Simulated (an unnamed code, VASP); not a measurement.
**AlAs: VASP beside the unnamed code**

Contents of INCAR:

```
  PREC = Accurate
  ENCUT = 400
  EDIFF = 1E-6
  ISMEAR = 0
  SIGMA = 0.02
  LREAL = False
  LASPH = True
  NELM = 120
  ALGO = Normal
  ISIF = 2
  LWAVE = False
  LCHARG = False
  LDIPOL = True
  IDIPOL = 3
  DIPOL = 0.5 0.5 0.500
  GGA = PE
  IVDW = 12
  ISYM = 0
  NBANDS = 11
  GGA_COMPAT = False
  NELMDL = -8
```

The input KPOINTS:

```
Automatic mesh
0
Gamma
  9 9 1
```

POSCAR

```
AlAs
1.0
    4.0381638297      0.0000000000      0.0000000000
   -2.0190819148      3.4971524611      0.0000000000
    0.0000000000      0.0000000000     28.0000000000
Al As
1 1
Direct
    0.3333333333      0.6666666667      0.5081899766
    0.6666666667      0.3333333333      0.4918100234
```

Input for the unnamed code:

```yaml
crystal:
  lattice:
    - [4.0381638309, 0.0, 0.0]
    - [-2.0190819154, 3.4971524622, 0.0]
    - [0.0, 0.0, 28.0]
  atoms:
    - { symbol: Al, position: [0.3333333333, 0.6666666667, 0.5081899764] }
    - { symbol: As, position: [0.6666666667, 0.3333333333, 0.4918100236] }
  periodic: [true, true, false]
kpoints:
  mp_grid: { grid: [9, 9, 1] }
hamiltonian:
  xc: pbe
  pseudopotentials: { kind: paw, paw: { folder: soft_1 } }
  dispersion: d4
scf:
  occupations: { method: gaussian, width: 0.02 }
  mixing: { algorithm: broyden, beta: 0.3 }
output:
  forces: true
  eigenvalues: true
  stress: true
```

Alike in both runs: task single point; functional PBE; dispersion D3(BJ); k mesh 9 × 9 × 1; occupations gaussian, width 0.02 eV; no spin polarisation.

|  | VASP | unnamed code |
| --- | --- | --- |
| version | VASP 6.6.1 | unnamed code |
| potentials or method | VASP PAW PBE potentials, release 64 (Al, As) | scalar-relativistic, plane waves, PAW |
| plane-wave cutoff (eV) | 400 | 420 |
| valence electrons in the cell | 8 | 18 |

VASP gave:

- gap on the k mesh at the Fermi level (eV): 1.80
- rms of the force components (eV/Å): 0.002

Problem. What did the unnamed code give for the same quantities?

Solution. gap on the k mesh at the Fermi level (eV): 1.81; rms of the force components (eV/Å): 0.004.

Atom by atom the forces differ by 0.006 eV/Å (rms over components). VASP's potentials hold 8 valence electrons a cell and the unnamed code's 18, so a difference there can come from the potentials and not from the codes.

Time and hardware:

|  | VASP | unnamed code |
| --- | --- | --- |
| wall time | not given | 17 s |
| run on | 1 core | 1 thread |
| processor | Intel Xeon 6975P-C (Granite Rapids) | Intel Xeon Platinum 8488C (Sapphire Rapids) |
| launch command | `mpirun -np 1 vasp_std > vasp.out` | `dft run input.yaml --threads 1 --pin off --max-ram 3072MiB --backend cpu --events-out ev --progress --plain --runs-dir out` |

Each run was timed once on a shared host, so it is rough. A run may also have computed things that aren't shown. The unnamed code was a development build. These times show the scale of the cost.
